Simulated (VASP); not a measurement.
Write the native input for VASP 6.6.1 that does the following.

```yaml
Task: single point
Functional: PBE
Potentials_or_basis: VASP PAW PBE potentials, release 64 (Ti_sv, B)
Cutoff: 420 eV
k_mesh: 1 × 1 × 1
Occupations: methfessel-paxton, width 0.1 eV
Spin: no spin polarisation
Dipole_correction: no
Further_INCAR_settings: LREAL = Auto; ALGO = Normal; EDIFF = 1e-06; NBANDS = 242
```

The structure of Ti36B (a cell with a defect) lies in POSCAR:

```
Ti36B
1.0
    8.8180724700      0.0000000900      0.0000000000
   -4.4090363100      7.6366747300      0.0000000000
    0.0000000000      0.0000000000      9.2970418700
Ti B
36 1
Direct
    0.1092422115      0.2197790334      0.1288919655
    0.2016785960      0.0763544347      0.3855613485
    0.1049092230      0.2194749744      0.6250826963
    0.2225300449      0.1121147633      0.8734550316
    0.1122091321      0.5556371248      0.1212826634
    0.2124303300      0.4556594465      0.3862771675
    0.1115717942      0.5560805115      0.6322039937
    0.2289084553      0.4387054704      0.8755981864
    0.1110708174      0.8881377340      0.1201052997
    0.2204298123      0.7738791017      0.3797767128
    0.1096701493      0.8866992807      0.6313883579
    0.2260765036      0.7783034095      0.8764478115
    0.4407996821      0.2271513482      0.1210091356
    0.5560312176      0.1117694520      0.3748713891
    0.4410021919      0.2268140286      0.6224651971
    0.5551568536      0.1123904029      0.8741879529
    0.4481374033      0.5588119320      0.1291091314
    0.5912282545      0.4662673314      0.3856505166
    0.4483113224      0.5630021065      0.6251458347
    0.5552955161      0.4449900081      0.8735407578
    0.4434076935      0.8917633919      0.1223781732
    0.5607560147      0.7894938783      0.3768433066
    0.4445713626      0.8926391657      0.6245945841
    0.5536390157      0.7754347487      0.8763552014
    0.7761492957      0.2243634816      0.1224187237
    0.8785683324      0.1071057692      0.3768121139
    0.7750856088      0.2230977474      0.6246043721
    0.8920279419      0.1138271500      0.8762977637
    0.7798443492      0.5568259852      0.1202189918
    0.8937889142      0.4471549516      0.3797947830
    0.7811703946      0.5580553160      0.6314217019
    0.8890868062      0.4412043251      0.8765098742
    0.7772624085      0.8906470644      0.1211989809
    0.8900731320      0.7776904386      0.3794140168
    0.7763682682      0.8912783601      0.6263537458
    0.8899984740      0.7775154933      0.8753460632
    0.3405802830      0.3269806634      0.3051184495
```

These files were run (other wordings do the same):

INCAR

```
  PREC = Accurate
  ENCUT = 420
  EDIFF = 1E-6
  ISMEAR = 1
  SIGMA = 0.1
  LREAL = Auto
  LASPH = True
  NELM = 120
  ALGO = Normal
  ISIF = 2
  LWAVE = False
  LCHARG = False
  GGA = PE
  NBANDS = 242
  GGA_COMPAT = False
```

KPOINTS

```
Automatic mesh
0
Gamma
  1 1 1
```

Potentials or basis: VASP PAW PBE potentials, release 64 (Ti_sv, B).

Run with:

```bash
$ cat potpaw_PBE.64/Ti_sv/POTCAR potpaw_PBE.64/B/POTCAR > POTCAR
$ mpirun -np 1 vasp_gam > vasp.out
```

Results of the run:

| Property | Result |
| --- | --- |
| Pressure | 0.1 GPa |
| Largest force | 2.374 eV/Å |
| Band gap on the k mesh | zero (an odd number of electrons rules out a gap without spin polarisation) |

Caveat: the k points lie up to 0.82 Å⁻¹ apart, too coarse for converged energies and pressures of a metal.

It took 8.9 min on 1 thread of Intel(R) Xeon(R) Processor (Emerald Rapids), with other jobs on the host, peak memory 0.53 GiB.
